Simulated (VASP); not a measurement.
# Ge (Fd-3m) in VASP: settings compared, part 2 of 2

VASP 6.6.1.

## (4) Single point, RPBE

This run uses another cell than the first one, of 22.64 Å³/atom, 0.962 times its volume.

INCAR reads:

```
SYSTEM = Ge
ALGO     = Normal         ! electronic algorithm
EDIFF    = 1E-6           ! SCF threshold, eV
ENCUT    = 520            ! plane-wave cutoff, eV
GGA      = RP             ! functional
ISIF     = 2              ! what is computed and relaxed
ISMEAR   = -1             ! smearing method
LASPH    = .True.         ! aspherical terms in the spheres
LCHARG   = .False.        ! write CHGCAR
LREAL    = .False.        ! projectors in reciprocal space
LWAVE    = .False.        ! write WAVECAR
NBANDS   = 21             ! bands
NELM     = 100            ! most SCF steps
PREC     = Accurate       ! precision mode
SIGMA    = 0.05           ! smearing width, eV
```

KPOINTS reads:

```
k-points
0
Gamma
  8 8 8
  0 0 0
```

POSCAR reads:

```
Ge
1.0
    0.0000000000      2.8289100000      2.8289100000
    2.8289100000      0.0000000000      2.8289100000
    2.8289100000      2.8289100000      0.0000000000
Ge
2
Direct
    0.7500000000      0.7500000000      0.7500000000
    0.5000000000      0.5000000000      0.5000000000
```

Potentials or basis: VASP PAW PBE potentials, release 64 (Ge_d).

The run is started by

```
cat potpaw_PBE.64/Ge_d/POTCAR > POTCAR
mpirun -np 1 vasp_std > vasp.out
```

OUTCAR:

```text
SYSTEM = Ge
   EDIFF = 1E-6
   ENCUT = 520
   GGA = RP
   ISIF = 2
   ISMEAR = -1
   LASPH = .True.
   LREAL = .False.
   NELM = 100
   PREC = Accurate

 ion  position               nearest neighbor table
   1  0.750  0.750  0.750-   2 2.45   2 2.45   2 2.45   2 2.45
   2  0.500  0.500  0.500-   1 2.45   1 2.45   1 2.45   1 2.45

  LATTYP: Found a face centered cubic cell.
 ALAT       =     5.6578200000

  Lattice vectors:

 A1 = (   0.0000000000,   2.8289100000,   2.8289100000)
 A2 = (   2.8289100000,   0.0000000000,   2.8289100000)
 A3 = (   2.8289100000,   2.8289100000,   0.0000000000)

Analysis of symmetry for initial positions (statically):
=====================================================================
 Subroutine PRICEL returns:
 Original cell was already a primitive cell.

 Routine SETGRP: Setting up the symmetry group for a
 face centered cubic supercell.

 Subroutine GETGRP returns: Found 48 space group operations
 (whereof 24 operations were pure point group operations)
 out of a pool of 48 trial point group operations.

The static configuration has the point symmetry T_d .
 The point group associated with its full space group is O_h .

[... 157 lines left out ...]
  free energy    TOTEN  =        -8.29757546 eV

  energy without entropy =       -8.29710036  energy(sigma->0) =       -8.29733791

 E-fermi :   5.1990     XC(G=0):  -9.7488

 val. band max:        5.1035143561   @ k =   0.0000   0.0000   0.0000
 cond. band min:       5.2535710952   @ k =   0.0000   0.0000   0.0000
 fundamental gap:      0.1500567391
 Fermi energy:         5.1989537411

 k-point     1 :       0.0000    0.0000    0.0000
  band No.  band energies     occupation
      1     -19.7367      2.00000
      2     -19.7367      2.00000
      3     -19.7367      2.00000
      4     -19.7010      2.00000
      5     -19.7010      2.00000
      6     -19.4913      2.00000
[... 565 lines left out ...]
     20      16.1675      0.00000
     21      16.6415      0.00000

 [... further k-points ...]

------------------------ aborting loop because EDIFF is reached ----------------------------------------

  FORCE on cell =-STRESS in cart. coord.  units (eV):
  Direction    XX          YY          ZZ          XY          YZ          ZX
  --------------------------------------------------------------------------------------
  -------------------------------------------------------------------------------------
  Total        1.4796581      1.4796581      1.4796581      0.0000000      0.0000000      0.0000000
  in kB       52.3581843     52.3581843     52.3581843      0.0000000      0.0000000      0.0000000
  external PRESSURE =      52.3581843 kB  Pullay stress =       0.0000000 kB

 VOLUME and BASIS-vectors are now :
 -----------------------------------------------------------------------------
  energy-cutoff  :      520.00
  volume of cell :       45.28
      direct lattice vectors                 reciprocal lattice vectors
     0.000000000  2.828910000  2.828910000    -0.176746521  0.176746521  0.176746521
     2.828910000  0.000000000  2.828910000     0.176746521 -0.176746521  0.176746521
     2.828910000  2.828910000  0.000000000     0.176746521  0.176746521 -0.176746521

 POSITION                                       TOTAL-FORCE (eV/Angst)
 -----------------------------------------------------------------------------------
      4.24336      4.24336      4.24336        -0.000000     -0.000000     -0.000000
      2.82891      2.82891      2.82891         0.000000      0.000000      0.000000
 -----------------------------------------------------------------------------------
    total drift:                                0.000000     -0.000000     -0.000000

  FREE ENERGIE OF THE ION-ELECTRON SYSTEM (eV)
  ---------------------------------------------------
  free  energy   TOTEN  =        -8.2975754560 eV

  energy  without entropy=       -8.2971003604  energy(sigma->0) =       -8.29733791
```

Wall time 19 s (1 thread of Intel Xeon Platinum 8488C (Sapphire Rapids), shared host); peak memory 0.17 GiB.

What came out:

| Item | Value |
| --- | --- |
| Free energy | -8.2976 eV |
| Pressure | 5.2 GPa |
| Band gap on the k mesh | 0.15 eV, direct |

Caveat: the PAW data sets were made with another functional, which shifts forces and pressure a little. A k mesh can miss the band edges.

## (5) Single point, BLYP+D3(BJ)

This run uses another cell than the first one, of 23.44 Å³/atom, 0.996 times its volume.

INCAR reads:

```
PREC     = Accurate       # precision mode
ENCUT    = 520            # plane-wave cutoff, eV
EDIFF    = 1E-6           # SCF threshold, eV
ISMEAR   = -1             # smearing method
SIGMA    = 0.05           # smearing width, eV
LREAL    = F              # projectors in reciprocal space
LASPH    = T              # aspherical terms in the spheres
NELM     = 100            # most SCF steps
ALGO     = Normal         # electronic algorithm
ISIF     = 2              # what is computed and relaxed
LWAVE    = F              # write WAVECAR
LCHARG   = T              # write CHGCAR
GGA      = B5             # functional
ALDAX    = 1.0          
AGGAX    = 1.0          
AGGAC    = 1.0          
ALDAC    = 0.0          
IVDW     = 12             # dispersion correction
VDW_S6   = 1.0          
VDW_S8   = 2.6996       
VDW_A1   = 0.4298       
VDW_A2   = 4.2359       
LELF     = T              # ELF
LVHAR    = T            
NBANDS   = 21             # bands
```

KPOINTS reads:

```
regular mesh
0
Gamma
  8 8 8
```

POSCAR reads:

```
Ge
1.0
    0.0000000000      2.8620804684      2.8620804684
    2.8620804684      0.0000000000      2.8620804684
    2.8620804684      2.8620804684      0.0000000000
Ge
2
Direct
    0.7500000000      0.7500000000      0.7500000000
    0.5000000000      0.5000000000      0.5000000000
```

Potentials or basis: VASP PAW PBE potentials, release 64 (Ge_d).

The run is started by

```
cat potpaw_PBE.64/Ge_d/POTCAR > POTCAR
mpirun -np 1 vasp_std > vasp.out
```

OUTCAR:

```text
PREC = Accurate
   ENCUT = 520
   EDIFF = 1E-6
   ISMEAR = -1
   LREAL = F
   LASPH = T
   NELM = 100
   ISIF = 2
   GGA = B5
   IVDW = 12
 IVDW          = 12

 ion  position               nearest neighbor table
   1  0.750  0.750  0.750-   2 2.48   2 2.48   2 2.48   2 2.48
   2  0.500  0.500  0.500-   1 2.48   1 2.48   1 2.48   1 2.48

  LATTYP: Found a face centered cubic cell.
 ALAT       =     5.7241609368

  Lattice vectors:

 A1 = (   0.0000000000,   2.8620804684,   2.8620804684)
 A2 = (   2.8620804684,   0.0000000000,   2.8620804684)
 A3 = (   2.8620804684,   2.8620804684,   0.0000000000)

Analysis of symmetry for initial positions (statically):
=====================================================================
 Subroutine PRICEL returns:
 Original cell was already a primitive cell.

 Routine SETGRP: Setting up the symmetry group for a
 face centered cubic supercell.

 Subroutine GETGRP returns: Found 48 space group operations
 (whereof 24 operations were pure point group operations)
 out of a pool of 48 trial point group operations.

The static configuration has the point symmetry T_d .
 The point group associated with its full space group is O_h .
[... 157 lines left out ...]
  free energy    TOTEN  =        -7.61606784 eV

  energy without entropy =       -7.61509836  energy(sigma->0) =       -7.61558310

 E-fermi :   5.0606     XC(G=0):  -9.1937

 val. band max:        4.7642400013   @ k =   0.1250   0.0000   0.0000
 cond. band min:       5.0798038654   @ k =   0.0000   0.0000   0.0000
 fundamental gap:      0.3155638641
 Fermi energy:         5.0605899474

 k-point     1 :       0.0000    0.0000    0.0000
  band No.  band energies     occupation
      1     -19.6708      2.00000
      2     -19.6708      2.00000
      3     -19.6708      2.00000
      4     -19.6355      2.00000
      5     -19.6355      2.00000
      6     -19.4421      2.00000
[... 565 lines left out ...]
     20      16.1739      0.00000
     21      16.4627      0.00000

 [... further k-points ...]

------------------------ aborting loop because EDIFF is reached ----------------------------------------

 Edisp (eV)   -1.31900

 E8    (eV) :    -0.9812

  FORCE on cell =-STRESS in cart. coord.  units (eV):
  Direction    XX          YY          ZZ          XY          YZ          ZX
  --------------------------------------------------------------------------------------
  -------------------------------------------------------------------------------------
  Total       0.06068     0.06068     0.06068    -0.00000     0.00000    -0.00000
  in kB       2.07340     2.07340     2.07340    -0.00000     0.00000    -0.00000
  external pressure =        2.07 kB  Pullay stress =        0.00 kB

 VOLUME and BASIS-vectors are now :
 -----------------------------------------------------------------------------
  energy-cutoff  :      520.00
  volume of cell :       46.89
      direct lattice vectors                 reciprocal lattice vectors
     0.000000000  2.862080468  2.862080468    -0.174698093  0.174698093  0.174698093
     2.862080468  0.000000000  2.862080468     0.174698093 -0.174698093  0.174698093
     2.862080468  2.862080468  0.000000000     0.174698093  0.174698093 -0.174698093

 POSITION                                       TOTAL-FORCE (eV/Angst)
 -----------------------------------------------------------------------------------
      4.29312      4.29312      4.29312        -0.000000     -0.000000     -0.000000
      2.86208      2.86208      2.86208         0.000000      0.000000      0.000000
 -----------------------------------------------------------------------------------
    total drift:                                0.000000     -0.000000      0.000000

  FREE ENERGIE OF THE ION-ELECTRON SYSTEM (eV)
  ---------------------------------------------------
  free  energy   TOTEN  =        -8.9350671996 eV

  energy  without entropy=       -8.9340977122  energy(sigma->0) =       -8.93458246
```

stdout:

```text
POSCAR found type information on POSCAR Ge
 POSCAR found :  1 types and       2 ions
 scaLAPACK will be used
 -----------------------------------------------------------------------------
|                                                                             |
|                                                                             |
|     You enforced a specific xc type in the INCAR file but a different       |
|     I HOPE YOU KNOW WHAT YOU ARE DOING!                                     |
|                                                                             |
 -----------------------------------------------------------------------------

 LDA part: xc-table for (Slater(with rela. corr.)+VWN5), standard interpolation
 POSCAR, INCAR and KPOINTS ok, starting setup
 FFT: planning ... GRIDC
 FFT: planning ... GRID_SOFT
 FFT: planning ... GRID
 WAVECAR not read
 entering main loop
```

It took 31 s on 1 thread of Intel Xeon Platinum 8488C (Sapphire Rapids), shared host; peak memory 0.17 GiB.

Results:

```yaml
Free_energy: -8.9351 eV
Pressure: 0.2 GPa
Band_gap_on_the_k_mesh: zero (filled and empty bands touch)
Dispersion_energy_per_atom: -0.659 eV
```

Levels at points of the mesh, in eV from the Fermi level:
```tsv
k point	band 11	band 12	band 13	band 14	band 15	band 16	band 17	band 18
(0.00, 0.00, 0.00)	-12.50	-0.48	0.02	0.02	0.02	2.58	2.58	2.58
(0.50, 0.00, 0.00)	-10.53	-7.42	-1.33	-1.33	0.08	3.82	3.82	7.37
(0.50, 0.50, 0.00)	-8.78	-8.78	-2.90	-2.90	0.94	0.94	9.14	9.14
```

Caveat: the PAW data sets were made with another functional, which shifts forces and pressure a little; pairwise dispersion overbinds metals, which lowers pressure and volume.

## (6) Single point, PBE

This run uses another cell than the first one, of 22.64 Å³/atom, 0.962 times its volume.

INCAR reads:

```
SYSTEM = Ge
PREC = Accurate
ENCUT = 520
EDIFF = 1E-6
ISMEAR = -1
SIGMA = 0.05
LREAL = .False.
LASPH = .True.
NELM = 80
ALGO = Normal
ISIF = 2
LWAVE = .False.
LCHARG = .True.
GGA = PE
LELF = .True.
LVHAR = .True.
NBANDS = 21
```

KPOINTS reads:

```
Automatic mesh
0
Gamma
  7 7 7
  0 0 0
```

POSCAR reads:

```
Ge
1.0
    0.0000000000      2.8289100000      2.8289100000
    2.8289100000      0.0000000000      2.8289100000
    2.8289100000      2.8289100000      0.0000000000
Ge
2
Direct
    0.7500000000      0.7500000000      0.7500000000
    0.5000000000      0.5000000000      0.5000000000
```

Potentials or basis: VASP PAW PBE potentials, release 64 (Ge_d).

The run is started by

```
cat potpaw_PBE.64/Ge_d/POTCAR > POTCAR
mpirun -np 1 vasp_std > vasp.out
```

Run time: 8.8 s. Hardware: 1 thread of Intel Xeon 6975P-C (Granite Rapids), shared host; peak memory 0.16 GiB.

It converged, with:

```
Free energy : -8.9888 eV
Pressure    : 3.6 GPa
```

Levels at points of the mesh, in eV from the Fermi level:
```tsv
k point	band 10	band 11	band 12	band 13	band 14	band 15	band 16	band 17	band 18	band 19
(0.00, 0.00, 0.00)	-24.60	-12.82	-0.05	-0.05	-0.05	-0.02	2.50	2.50	2.50	6.38
```

## (7) Overview

```tsv
level	cell	k mesh	gap on the mesh (eV)	pressure (GPa)
PBE	a = 4.053 Å, angles 60.0°, 2 atoms	8 × 8 × 8	none	0.8
PBE	a = 4.079 Å, angles 60.0°, 2 atoms	8 × 8 × 8	none	-0.3
RPBE	a = 4.001 Å, angles 60.0°, 2 atoms	8 × 8 × 8	0.15	5.2
BLYP+D3(BJ)	a = 4.048 Å, angles 60.0°, 2 atoms	8 × 8 × 8	none	0.2
PBE	a = 4.001 Å, angles 60.0°, 2 atoms	7 × 7 × 7	-	3.6
```

Alike in all rows: task single point; potentials or basis VASP PAW PBE potentials, release 64 (Ge_d); no spin polarisation; cutoff (eV) 520; smearing fermi-dirac 0.05 eV.

Caveats: the PAW data sets were made with another functional, which shifts forces and pressure a little (some runs); pairwise dispersion overbinds metals, which lowers pressure and volume (some runs).

Total energies depend on the potentials used, so only differences within one code and one set of settings carry meaning.

## (8) Against experiment

Step 5. A measured gap of Ge is 0.807 eV (direct; 300 K; “Electronic and optical properties of SixGe1-x-ySny alloys lattice-matched to Ge”, 2021, arxiv:2109.02782); the calculated 0.00 eV misses it by -0.81 eV. 3 values of this kind are on record (0.666 to 0.807 eV); this one was drawn at random among those near their median. Spin-orbit coupling on Ge is left out. The value is that of BLYP+D3(BJ) on a finite k mesh, which can miss the band edges, without temperature or zero-point motion. Semilocal functionals fall short of measured gaps as a rule.
